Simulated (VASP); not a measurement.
# Ta2SiC (P4/mmm) in VASP: single point with PBE

Aim: the single point of Ta2SiC with PBE.

Everything below comes from runs of VASP 6.6.1. Logs are shortened: lines on timing, memory, paths and dates and some standing lists are left out, and cuts for length are marked.

### 1 The cell of the first run

It takes space group P4/mmm (No. 123, tetragonal). The conventional cell has a = 2.600 Å, b = 2.600 Å, c = 7.932 Å, α = 90.00°, β = 90.00°, γ = 90.00°. Within 2.7 Å of Ta (site symmetry 4mm) lie 1 C at 1.94 Å and 1 Si at 2.03 Å and 4 Ta at 2.60 Å. Within 2.7 Å of Si (site symmetry 4/mmm) lie 2 Ta at 2.03 Å and 4 Si at 2.60 Å. C (site symmetry 4/mmm) has 2 Ta at 1.94 Å and 4 C at 2.60 Å within 2.7 Å.

The cell was generated, and may not be a known phase.

### 2 Single point, PBE

The input, INCAR:

```
SYSTEM = Ta2SiC
ALGO     = Normal         ! electronic algorithm
EDIFF    = 1E-6           ! SCF threshold, eV
ENCUT    = 600            ! plane-wave cutoff, eV
GGA      = PE             ! functional
GGA_COMPAT= .False.      
ISIF     = 2              ! what is computed and relaxed
ISMEAR   = 0              ! smearing method
LASPH    = .True.         ! aspherical terms in the spheres
LCHARG   = .False.        ! write CHGCAR
LREAL    = .False.        ! projectors in reciprocal space
LWAVE    = .False.        ! write WAVECAR
NBANDS   = 23             ! bands
NELM     = 120            ! most SCF steps
PREC     = Accurate       ! precision mode
SIGMA    = 0.1            ! smearing width, eV
```

The input, KPOINTS:

```
k-points
0
Gamma
  6 6 2
  0 0 0
```

The input, POSCAR:

```
Ta2SiC
1.0
    2.6002437000      0.0000000000      0.0000000000
    0.0000000000      2.6002437000      0.0000000000
    0.0000000000      0.0000000000      7.9320705400
Ta Si C
2 1 1
Direct
    0.0000000000      0.0000000000      0.7556682700
    0.0000000000      0.0000000000      0.2443317300
    0.0000000000      0.0000000000      0.5000000000
    0.0000000000      0.0000000000      0.0000000000
```

Potentials or basis: VASP PAW PBE potentials, release 64 (Ta_pv, Si, C).

Started as:

```console
$ cat potpaw_PBE.64/Ta_pv/POTCAR potpaw_PBE.64/Si/POTCAR potpaw_PBE.64/C/POTCAR > POTCAR
$ mpirun -np 1 vasp_std > vasp.out
```

OUTCAR:

```text
SYSTEM = Ta2SiC
   EDIFF = 1E-6
   ENCUT = 600
   GGA = PE
   ISIF = 2
   ISMEAR = 0
   LASPH = .True.
   LREAL = .False.
   NELM = 120
   PREC = Accurate

 ion  position               nearest neighbor table
   1  0.000  0.000  0.756-   4 1.94   3 2.03   3 3.30   3 3.30   3 3.30   3 3.30
   2  0.000  0.000  0.244-   4 1.94   3 2.03   3 3.30   3 3.30   3 3.30   3 3.30
   3  0.000  0.000  0.500-   1 2.03   2 2.03   1 3.30   2 3.30   1 3.30   2 3.30   1 3.30   2 3.30
                             1 3.30   2 3.30
   4  0.000  0.000  0.000-   1 1.94   2 1.94

  LATTYP: Found a simple tetragonal cell.
 ALAT       =     2.6002437000
 C/A-ratio  =     3.0505104348

  Lattice vectors:

 A1 = (   2.6002437000,   0.0000000000,   0.0000000000)
 A2 = (   0.0000000000,   2.6002437000,   0.0000000000)
 A3 = (   0.0000000000,   0.0000000000,   7.9320705400)

Analysis of symmetry for initial positions (statically):
=====================================================================
 Subroutine PRICEL returns:
 Original cell was already a primitive cell.

 Routine SETGRP: Setting up the symmetry group for a
 simple tetragonal supercell.

 Subroutine GETGRP returns: Found 16 space group operations
 (whereof 16 operations were pure point group operations)
 out of a pool of 16 trial point group operations.

The static configuration has the point symmetry D_4h.

Analysis of symmetry for dynamics (positions and initial velocities):
=====================================================================
 Subroutine PRICEL returns:
 Original cell was already a primitive cell.

 Routine SETGRP: Setting up the symmetry group for a
 simple tetragonal supercell.

 Subroutine GETGRP returns: Found 16 space group operations
 (whereof 16 operations were pure point group operations)
 out of a pool of 16 trial point group operations.

The dynamic configuration has the point symmetry D_4h.

 Subroutine INISYM returns: Found 16 space group operations
 (whereof 16 operations are pure point group operations),
 and found     1 'primitive' translations

----------------------------------------------------------------------------------------

                                     Primitive cell

  volume of cell :      53.6308

  direct lattice vectors                    reciprocal lattice vectors
[... 84 lines left out ...]
   ENCUT  =  600.0 eV  44.10 Ry    6.64 a.u.   5.19  5.19 15.84*2*pi/ulx,y,z
   NELM   =    120;   NELMIN=  2; NELMDL= -5     # of ELM steps
   EDIFF  = 0.1E-05   stopping-criterion for ELM
   LREAL  =      F    real-space projection
   EDIFFG = 0.1E-04   stopping-criterion for IOM
   NSW    =      0    number of steps for IOM
   IBRION =     -1    ionic relax: 0-MD 1-quasi-New 2-CG
   NFREE  =      0    steps in history (QN), initial steepest desc. (CG)
   ISIF   =      2    stress and relaxation
   ISYM   =      2    0-nonsym 1-usesym 2-fastsym
   POTIM  = 0.5000    time-step for ionic-motion
   TEBEG  =    0.0;   TEEND  =   0.0 temperature during run
   PSTRESS=    0.0 pullay stress
   NELECT =      30.0000    total number of electrons
   NUPDOWN=      -1.0000    fix difference up-down
   EMIN   =  10.00;   EMAX   =-10.00  energy-range for DOS
   EFERMI =   0.00;   METHOD = LEGACY
   ISMEAR =     0;   SIGMA  =   0.10  broadening in eV -4-tet -1-fermi 0-gaus
   EFERMI_NEDOS =   21; number of points for ismear=-14 and -15
   IALGO  =     38    algorithm
   IMIX   =      4    mixing-type and parameters
     AMIX     =   0.40;   BMIX     =  1.00
     AMIX_MAG =   1.60;   BMIX_MAG =  1.00
  volume/ion in A,a.u.               =      13.41        90.48
  Fermi-wavevector in a.u.,A,eV,Ry     =   1.348892  2.549035 24.755914  1.819508
  Thomas-Fermi vector in A             =   2.476523
   LORBIT       =      0    0 simple, 1 ext, 2 COOP (PROOUT), +10 PAW based schemes
   GGA     = PE    functional components
   LHFCALC =     F    Hartree Fock is set to
   AEXX    =    0.0000 exact exchange contribution
   IVDW    =     0    specifies the selected vdW correction
   LEPSILON=     F    determine dielectric tensor
   LRPA    =     F    only Hartree local field effects (RPA)
 non-spin polarized calculation
 Gauss-broadening in eV      SIGMA  =   0.10
  energy-cutoff  :      600.00
  volume of cell :       53.63
 maximum number of plane-waves:      1831
 NGX is ok and might be reduce to    24

 number of electron      29.9999998 magnetization

 Free energy of the ion-electron system (eV)
  ---------------------------------------------------
  ext. energy  EPLUGINS =         0.00000000
  ---------------------------------------------------
  free energy    TOTEN  =       -27.43690015 eV

  energy without entropy =      -27.42191459  energy(sigma->0) =      -27.42940737

 E-fermi :   7.2201     XC(G=0): -12.3650

 val. band max:        7.1654155953   @ k =   0.3333   0.3333   0.0000
 cond. band min:       7.2256524473   @ k =   0.3333   0.1667   0.5000
 fundamental gap:      0.0602368521
 Fermi energy:         7.2201412786

 k-point     1 :       0.0000    0.0000    0.0000
  band No.  band energies     occupation
      1     -27.1581      2.00000
      2     -27.0757      2.00000
      3     -25.4831      2.00000
      4     -25.4831      2.00000
      5     -25.4810      2.00000
      6     -25.4810      2.00000
[... 509 lines left out ...]
     22      14.7263      0.00000
     23      17.6345      0.00000

------------------------ aborting loop because EDIFF is reached ----------------------------------------

  FORCE on cell =-STRESS in cart. coord.  units (eV):
  Direction    XX          YY          ZZ          XY          YZ          ZX
  --------------------------------------------------------------------------------------
  -------------------------------------------------------------------------------------
  Total        8.7790712      8.7790712     56.3073434      0.0000000      0.0000000      0.0000000
  in kB      262.2675036    262.2675036   1682.1353842      0.0000000      0.0000000      0.0000000
  external PRESSURE =     735.5567971 kB  Pullay stress =       0.0000000 kB

 VOLUME and BASIS-vectors are now :
 -----------------------------------------------------------------------------
  energy-cutoff  :      600.00
  volume of cell :       53.63
      direct lattice vectors                 reciprocal lattice vectors
     2.600243700  0.000000000  0.000000000     0.384579338  0.000000000  0.000000000
     0.000000000  2.600243700  0.000000000     0.000000000  0.384579338  0.000000000
     0.000000000  0.000000000  7.932070540     0.000000000  0.000000000  0.126070488

 POSITION                                       TOTAL-FORCE (eV/Angst)
 -----------------------------------------------------------------------------------
      0.00000      0.00000      5.99401         0.000000      0.000000      8.732293
      0.00000      0.00000      1.93806         0.000000      0.000000     -8.732293
      0.00000      0.00000      3.96604         0.000000      0.000000      0.000000
      0.00000      0.00000      0.00000         0.000000      0.000000      0.000000
 -----------------------------------------------------------------------------------
    total drift:                                0.000000      0.000000     -0.000000

  FREE ENERGIE OF THE ION-ELECTRON SYSTEM (eV)
  ---------------------------------------------------
  free  energy   TOTEN  =       -27.4369001454 eV

  energy  without entropy=      -27.4219145948  energy(sigma->0) =      -27.42940737
```

Run time: 33 s. Hardware: 1 thread of Intel Xeon 8481C, shared host; peak memory 0.2 GiB.

What came out:

```
Free energy            : -27.4369 eV
Pressure               : 73.6 GPa
Largest force          : 8.732 eV/Å
Band gap on the k mesh : zero (bands 15 and 16 overlap by 3.30 eV)
```

Forces in eV/Å, atoms in the order of the input:
```
Ta   0.000  0.000  8.732
Ta   0.000  0.000 -8.732
Si   0.000  0.000  0.000
C    0.000  0.000  0.000
```

Caveat: the k points lie up to 0.40 Å⁻¹ apart, too coarse for converged energies and pressures of a metal; spin-orbit coupling is left out, which moves the levels of the heavy elements; forces of over 1 eV/Å act on the atoms, so gaps and moduli don't describe the material at rest.

The gap in the log of VASP goes by the Fermi energy; the results here count the filled bands.